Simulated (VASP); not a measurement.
# MgSe (P6_3mc) in VASP: G0W0 quasiparticle levels with r2SCAN

Aim: the G0W0 quasiparticle levels of MgSe with r2SCAN.

Program: VASP 6.6.1. These are calculated values, not measurements. Logs are shortened: lines on timing, memory, paths and dates and some standing lists are left out, and cuts for length are marked.

## (1) The cell of the first run

Symmetry: P6_3mc, No. 186, hexagonal system. The conventional cell has a = 4.223 Å, b = 4.223 Å, c = 6.812 Å, α = 90.00°, β = 90.00°, γ = 120.00°. Within 3.4 Å of Mg (site symmetry 3m) lie 4 Se at 2.57 to 2.58 Å. Se (site symmetry 3m) has 4 Mg at 2.57 to 2.58 Å within 3.4 Å.

## (2) G0W0 quasiparticle levels, r2SCAN

Contents of POSCAR:

```
MgSe
1.0
    4.2228066807      0.0000000000      0.0000000000
   -2.1114033403      3.6570578608      0.0000000000
    0.0000000000      0.0000000000      6.8121621400
Mg Se
2 2
Direct
    0.3333333333      0.6666666667     -0.0019100014
    0.6666666667      0.3333333333      0.4980899986
    0.3333333333      0.6666666667      0.3769100014
    0.6666666667      0.3333333333      0.8769100014
```

Contents of INCAR.step1:

```
PREC     = Accurate       # precision mode
ENCUT    = 500            # plane-wave cutoff, eV
EDIFF    = 1E-8           # SCF threshold, eV
ISMEAR   = 0              # smearing method
SIGMA    = 0.01           # smearing width, eV
LREAL    = F              # projectors in reciprocal space
LASPH    = T              # aspherical terms in the spheres
NELM     = 60             # most SCF steps
ALGO     = Normal         # electronic algorithm
LWAVE    = T              # write WAVECAR
LCHARG   = F              # write CHGCAR
METAGGA  = R2SCAN         # meta-GGA
LMIXTAU  = T
```

Contents of INCAR.step2:

```
PREC     = Accurate       # precision mode
ENCUT    = 500            # plane-wave cutoff, eV
EDIFF    = 1E-8           # SCF threshold, eV
ISMEAR   = 0              # smearing method
SIGMA    = 0.01           # smearing width, eV
LREAL    = F              # projectors in reciprocal space
LASPH    = T              # aspherical terms in the spheres
NELM     = 1              # most SCF steps
ALGO     = Exact          # electronic algorithm
LWAVE    = T              # write WAVECAR
LCHARG   = F              # write CHGCAR
METAGGA  = R2SCAN         # meta-GGA
LMIXTAU  = T            
NBANDS   = 147            # bands
LOPTICS  = T              # frequency-dependent dielectric function
ISTART   = 1
```

Contents of INCAR.step3:

```
PREC     = Accurate       # precision mode
ENCUT    = 500            # plane-wave cutoff, eV
EDIFF    = 1E-8           # SCF threshold, eV
ISMEAR   = 0              # smearing method
SIGMA    = 0.01           # smearing width, eV
LREAL    = F              # projectors in reciprocal space
LASPH    = T              # aspherical terms in the spheres
ALGO     = EVGW0          # electronic algorithm
LWAVE    = F              # write WAVECAR
LCHARG   = F              # write CHGCAR
METAGGA  = R2SCAN         # meta-GGA
LMIXTAU  = T            
NELMGW   = 1            
NBANDS   = 147            # bands
ENCUTGW  = 60.0           # cutoff of the response function
NOMEGA   = 48             # frequency points
PRECFOCK = Fast         
ISTART   = 1            
NBANDSGW = 16
```

Contents of KPOINTS:

```
Automatic mesh
0
Gamma
  6 6 2
```

Potentials or basis: VASP PAW PBE potentials, release 64 (Mg_GW, Se_GW).

On the command line:

```bash
$ cat potpaw_PBE.64/Mg_GW/POTCAR potpaw_PBE.64/Se_GW/POTCAR > POTCAR
$ cp INCAR.step1 INCAR
$ mpirun -np 1 vasp_std > vasp.out
$ cp INCAR.step2 INCAR
$ mpirun -np 1 vasp_std > vasp.out
$ cp INCAR.step3 INCAR
$ mpirun -np 1 vasp_std > vasp.out
```

OUTCAR:

```text
PREC = Accurate
   ENCUT = 500
   EDIFF = 1E-8
   ISMEAR = 0
   LREAL = F
   LASPH = T
   METAGGA = R2SCAN
   NELMGW = 1
   ENCUTGW = 60.0
   PRECFOCK = Fast
   ISTART = 1

 ion  position               nearest neighbor table
   1  0.333  0.667  0.998-   4 2.57   4 2.57   4 2.57   3 2.58
   2  0.667  0.333  0.498-   3 2.57   3 2.57   3 2.57   4 2.58
   3  0.333  0.667  0.377-   2 2.57   2 2.57   2 2.57   1 2.58
   4  0.667  0.333  0.877-   1 2.57   1 2.57   1 2.57   2 2.58

  LATTYP: Found a hexagonal cell.
 ALAT       =     4.2228066807
 C/A-ratio  =     1.6131835187

  Lattice vectors:

 A1 = (   4.2228066807,   0.0000000000,   0.0000000000)
 A2 = (  -2.1114033403,   3.6570578608,   0.0000000000)
 A3 = (   0.0000000000,   0.0000000000,   6.8121621400)

Analysis of symmetry for initial positions (statically):
=====================================================================
 Subroutine PRICEL returns:
 Original cell was already a primitive cell.

 Routine SETGRP: Setting up the symmetry group for a
 hexagonal supercell.

 Subroutine GETGRP returns: Found 12 space group operations
 (whereof  6 operations were pure point group operations)
 out of a pool of 24 trial point group operations.

The static configuration has the point symmetry C_3v.
 The point group associated with its full space group is C_6v.

Analysis of symmetry for dynamics (positions and initial velocities):
=====================================================================
 Subroutine PRICEL returns:
 Original cell was already a primitive cell.

 Routine SETGRP: Setting up the symmetry group for a
 hexagonal supercell.

 Subroutine GETGRP returns: Found 12 space group operations
 (whereof  6 operations were pure point group operations)
 out of a pool of 24 trial point group operations.

The dynamic configuration has the point symmetry C_3v.
 The point group associated with its full space group is C_6v.

 Subroutine INISYM returns: Found 12 space group operations
 (whereof  6 operations are pure point group operations),
 and found     1 'primitive' translations

----------------------------------------------------------------------------------------

                                     Primitive cell

  volume of cell :     105.2005

  direct lattice vectors                    reciprocal lattice vectors
     4.222806681  0.000000000  0.000000000     0.236809325  0.136721928  0.000000000
    -2.111403340  3.657057861  0.000000000     0.000000000  0.273443855  0.000000000
     0.000000000  0.000000000  6.812162140     0.000000000  0.000000000  0.146796271

  length of vectors
     4.222806681  4.222806681  6.812162140     0.273443855  0.273443855  0.146796271

  position of ions in fractional coordinates (direct lattice)
     0.333333333  0.666666667  0.998089999
     0.666666667  0.333333333  0.498089999
     0.333333333  0.666666667  0.376910001
     0.666666667  0.333333333  0.876910001

  ion indices of the primitive-cell ions
   primitive index   ion index
                 1           1
                 2           2
                 3           3
                 4           4

----------------------------------------------------------------------------------------

 KPOINTS: Automatic mesh

Automatic generation of k-mesh.
 Grid dimensions read from file:
 generate k-points for:    6    6    2

 Generating k-lattice:

  Cartesian coordinates                     Fractional coordinates (reciprocal lattice)
     0.039468221  0.022786988  0.000000000     0.166666667  0.000000000  0.000000000
     0.000000000  0.045573976  0.000000000     0.000000000  0.166666667  0.000000000
     0.000000000  0.000000000  0.073398136     0.000000000  0.000000000  0.500000000

  Length of vectors
     0.045573976  0.045573976  0.073398136

  Shift w.r.t. Gamma in fractional coordinates (k-lattice)
     0.000000000  0.000000000  0.000000000

 Subroutine IBZKPT returns following result:
 ===========================================

 Found     14 irreducible k-points:

 Following reciprocal coordinates:
            Coordinates               Weight
  0.000000  0.000000  0.000000      1.000000
  0.166667  0.000000  0.000000      6.000000
  0.333333  0.000000  0.000000      6.000000
  0.500000  0.000000  0.000000      3.000000
  0.166667  0.166667  0.000000      6.000000
  0.333333  0.166667  0.000000     12.000000
  0.333333  0.333333  0.000000      2.000000
  0.000000  0.000000  0.500000      1.000000
  0.166667  0.000000  0.500000      6.000000
  0.333333  0.000000  0.500000      6.000000
  0.500000  0.000000  0.500000      3.000000
  0.166667  0.166667  0.500000      6.000000
  0.333333  0.166667  0.500000     12.000000
  0.333333  0.333333  0.500000      2.000000
   k-points           NKPTS =     14   k-points in BZ     NKDIM =     72   number of bands    NBANDS=    147
   number of dos      NEDOS =    301   number of ions     NIONS =      4
   total plane-waves  NPLWV =  51200
   dimension x,y,z NGX =    32 NGY =   32 NGZ =   50
   dimension x,y,z NGXF=    64 NGYF=   64 NGZF=  100
   ions per type =               2   2
   NGX,Y,Z   is equivalent  to a cutoff of  12.60, 12.60, 12.20 a.u.
   NGXF,Y,Z  is equivalent  to a cutoff of  25.20, 25.20, 24.40 a.u.
 SYSTEM =  unknown system
   PREC   = accura    normal or accurate (medium, high low for compatibility)
   ISTART =      1    job   : 0-new  1-cont  2-samecut
   ICHARG =      0    charge: 1-file 2-atom 10-const
   ISPIN  =      1    spin polarized calculation?
   LNONCOLLINEAR =      F non collinear calculations
   LSORBIT =      F    spin-orbit coupling
   LASPH  =      T    aspherical Exc in radial PAW
   ENCUT  =  500.0 eV  36.75 Ry    6.06 a.u.   7.70  7.70 12.42*2*pi/ulx,y,z
   NELM   =     60;   NELMIN=  2; NELMDL=  0     # of ELM steps
   EDIFF  = 0.1E-07   stopping-criterion for ELM
   LREAL  =      F    real-space projection
   EDIFFG = 0.1E-06   stopping-criterion for IOM
   NSW    =      0    number of steps for IOM
   IBRION =     -1    ionic relax: 0-MD 1-quasi-New 2-CG
   NFREE  =      0    steps in history (QN), initial steepest desc. (CG)
   ISIF   =      0    stress and relaxation
   ISYM   =      3    0-nonsym 1-usesym 2-fastsym
   POTIM  = 0.5000    time-step for ionic-motion
   TEBEG  =    0.0;   TEEND  =   0.0 temperature during run
   PSTRESS=    0.0 pullay stress
   NELECT =      16.0000    total number of electrons
   NUPDOWN=      -1.0000    fix difference up-down
   EMIN   =  10.00;   EMAX   =-10.00  energy-range for DOS
   EFERMI =   0.00;   METHOD = LEGACY
   ISMEAR =     0;   SIGMA  =   0.01  broadening in eV -4-tet -1-fermi 0-gaus
   EFERMI_NEDOS =   21; number of points for ismear=-14 and -15
   IALGO  =     38    algorithm
   IMIX   =      4    mixing-type and parameters
     AMIX     =   0.40;   BMIX     =  1.00
     AMIX_MAG =   1.60;   BMIX_MAG =  1.00
  volume/ion in A,a.u.               =      26.30       177.48
  Fermi-wavevector in a.u.,A,eV,Ry     =   0.873861  1.651357 10.389849  0.763632
  Thomas-Fermi vector in A             =   1.993311
   LORBIT       =      0    0 simple, 1 ext, 2 COOP (PROOUT), +10 PAW based schemes
   METAGGA = R2SCAN    functional components
   LHFCALC =     T    Hartree Fock is set to
   PRECFOCK=fast      Normal, Fast or Accurate (Low or Medium for compatibility)
   ENCUT4O =  -1.0   cutoff for four orbital integrals eV
   NKREDX  =     1    reduce k-point grid by
   NKREDY  =     1    reduce k-point grid by
   NKREDZ  =     1    reduce k-point grid by
   AEXX    =    1.0000 exact exchange contribution
   HFSCREEN=    0.0000 screening length (either q_TF or 0.3 A-1)
   HFSCREENC=   0.0000 screening length for correlation (either q_TF or 0.3 A-1)
   ENCUTFOCK=  -1.0 apply spherical cutoff to Coloumb kernel
   IVDW    =     0    specifies the selected vdW correction
   LEPSILON=     F    determine dielectric tensor
   LRPA    =     F    only Hartree local field effects (RPA)
   LRPAFORCE           =     F    calculate RPA forces
   ENCUTGW             =  60.0    cutoff for response function in eV
   ENCUTGWSOFT         =  48.0    soft cutoff for Coulomb kernel in GW response function in eV
   ENCUTLF             =  -1.0    cutoff for local field effects
   NELMGW              =     1    number of iterations in solving QP/BSE equation
   NELMHF              =     1    number of iterations in the inner HF iteration
   NKREDLFX            =     1    NKREDLFY  =   1   NKREDLFZ  =   1
 non-spin polarized calculation
 Gauss-broadening in eV      SIGMA  =   0.01
  energy-cutoff  :      500.00
  volume of cell :      105.20
 maximum number of plane-waves:      2707
 NGX is ok and might be reduce to    32
  NGX = 18; NGY = 18; NGZ = 30
   NGX = 15   NGY = 15   NGZ = 25
 maximum number of plane-waves:       116
 NGX is ok and might be reduce to    14

 QP shifts <psi_nk| G(iteration)W_0 |psi_nk>: iteration 1
 for sc-GW calculations column KS-energies equals QP-energies in previous step
 and V_xc(KS)=  KS-energies - (<T + V_ion + V_H > + <T+V_H+V_ion>^1  + <V_x>^1)

 k-point   1 :       0.0000    0.0000    0.0000
  band No.  KS-energies  QP-energies   sigma(KS)   V_xc(KS)     V^pw_x(r,r')   Z            occupation Imag(sigma)

      1     -11.6558     -11.7287     -13.1798     -13.0768     -19.7149       0.7081       2.0000       1.3180
      2     -11.0524     -10.9967     -13.4867     -13.5651     -19.9198       0.7092       2.0000       1.1923
      3      -2.8406      -3.7726     -11.3616     -10.1144     -13.8987       0.7473       2.0000       0.1199
      4      -0.0946      -0.7104     -12.7620     -11.9756     -14.6637       0.7831       2.0000       0.0712
      5      -0.0946      -0.7104     -12.7620     -11.9756     -14.6637       0.7831       2.0000       0.0712
      6       0.3495      -0.1897     -12.9457     -12.2627     -14.7504       0.7896       2.0000       0.0673
[... 8 lines left out ...]
     15       8.8880       9.4572      -7.1464      -7.8658      -3.4331       0.7912       0.0000      -0.0958
     16       9.7852      10.2822      -7.1720      -7.8027      -3.3392       0.7879       0.0000      -0.1026

 k-point   2 :       0.1667    0.0000    0.0000
  band No.  KS-energies  QP-energies   sigma(KS)   V_xc(KS)     V^pw_x(r,r')   Z            occupation Imag(sigma)

      1     -11.5401     -11.5899     -13.2298     -13.1597     -19.7454       0.7100       2.0000       1.2963
      2     -10.9954     -10.9292     -13.5192     -13.6126     -19.9399       0.7090       2.0000       1.1775
      3      -2.6342      -3.5535     -11.4309     -10.2103     -13.9040       0.7531       2.0000       0.1138
      4      -0.8955      -1.6266     -12.1393     -11.1982     -14.1312       0.7769       2.0000       0.0783
      5      -0.5042      -1.1656     -12.2660     -11.4187     -14.1281       0.7806       2.0000       0.0724
      6      -0.3145      -0.9664     -12.6098     -11.7752     -14.5429       0.7811       2.0000       0.0729
[... 8 lines left out ...]
     15       8.9095       9.4428      -7.1286      -7.8067      -3.3497       0.7865       0.0000      -0.1003
     16       9.2300       9.7130      -6.9392      -7.5511      -3.2029       0.7893       0.0000      -0.1031
[... 208 lines left out ...]
      5      -1.0161      -1.7725     -12.0892     -11.1128     -14.1308       0.7746       2.0000       0.0798
      6      -1.0161      -1.7725     -12.0892     -11.1128     -14.1308       0.7746       2.0000       0.0798
[... 8 lines left out ...]
     15       9.9237      10.4424      -7.4814      -8.1520      -3.5483       0.7735       0.0000      -0.1257
     16       9.9237      10.4424      -7.4814      -8.1520      -3.5483       0.7735       0.0000      -0.1257

 k-point  14 :       0.3333    0.3333    0.5000
  band No.  KS-energies  QP-energies   sigma(KS)   V_xc(KS)     V^pw_x(r,r')   Z            occupation Imag(sigma)

      1     -10.9323     -10.8570     -13.5677     -13.6732     -19.9685       0.7138       2.0000       1.1616
      2     -10.9323     -10.8570     -13.5677     -13.6732     -19.9685       0.7138       2.0000       1.1616
      3      -2.4142      -3.3010     -11.5998     -10.4238     -14.0184       0.7540       2.0000       0.1089
      4      -2.4142      -3.3010     -11.5998     -10.4238     -14.0184       0.7540       2.0000       0.1089
      5      -1.5690      -2.3992     -11.7496     -10.6697     -13.9030       0.7687       2.0000       0.0880
      6      -1.5690      -2.3992     -11.7496     -10.6697     -13.9030       0.7687       2.0000       0.0880
[... 8 lines left out ...]
     15       9.8232      10.2713      -7.0116      -7.5816      -3.2468       0.7861       0.0000      -0.1112
     16       9.8232      10.2713      -7.0116      -7.5816      -3.2468       0.7861       0.0000      -0.1112
```

Wall time 32 min (1 thread of Intel Xeon 8259CL, shared host); peak memory 2.3 GiB.

Results:

- Quasiparticle gap: 4.26 eV
- Least direct quasiparticle gap: 4.26 eV
- Band gap of the starting levels on the mesh: 3.33 eV
- Least direct gap of the starting levels on the mesh: 3.33 eV

Caveat: the k points lie up to 0.46 Å⁻¹ apart; bands, screening cutoff and mesh are small and nothing is extrapolated, so the quasiparticle values aren't converged.
